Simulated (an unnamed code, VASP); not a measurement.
**One calculation of MgSe, two programs**

```
Mg Se
1.0
     0.00000    2.72550    2.72550
     2.72550    0.00000    2.72550
     2.72550    2.72550    0.00000
Mg Se
1 1
Direct
  0.00000 0.00000 0.00000
  0.45184 0.45184 0.54816
```

Change from the starting cell: all Se atoms moved +0.263 Å, as atom 2 towards its neighbour atom 1 (Mg) at 2.725 Å.

Alike in both runs: task single point; functional r2SCAN; k mesh 8 × 8 × 8; occupations gaussian, width 0.05 eV; no spin polarisation.

|  | VASP | unnamed code |
| --- | --- | --- |
| version | VASP 6.6.1 | unnamed code |
| potentials or method | VASP PAW PBE potentials, release 64 (Mg, Se), cutoff 660 eV | scalar-relativistic, plane waves, PAW |
| valence electrons in the cell | 8 | 26 |

|  | VASP | unnamed code | unnamed code less VASP |
| --- | --- | --- | --- |
| gap on the k mesh at the Fermi level (eV) | 2.49 | 2.53 | +0.037 |
| least direct gap on the mesh (eV) | 3.49 | 3.51 | +0.027 |
| pressure (GPa) | 2.4 | 2.7 | +0.31 |
| traceless stress, the component that is largest in VASP (GPa) | 4.83 | 4.82 | -0.008 |
| rms of the force components (eV/Å) | 0.521 | 0.526 | +0.0049 |

VASP's potentials were made for PBE, not for r2SCAN. Atom by atom the forces differ by 0.005 eV/Å (rms over components). With one functional, cell and mesh, what is left measures potentials, basis and numerics. VASP's potentials hold 8 valence electrons a cell and the unnamed code's 26, so a difference there can come from the potentials and not from the codes.

How long it took:

|  | VASP | unnamed code |
| --- | --- | --- |
| wall time | not given | 9.3 s |
| run on | 1 core | 1 thread |
| processor | Intel Xeon Platinum 8559C (Emerald Rapids) | Arm Neoverse V2 |
| launch command | `mpirun -np 1 vasp_std > vasp.out` | `dft run input.yaml --threads 1 --pin off --max-ram 2560MiB --backend cpu --events-out ev --progress --plain --runs-dir out` |

Each run was timed once on a shared host, so it is rough. A time includes anything else that the run computed. The unnamed code was a development build.
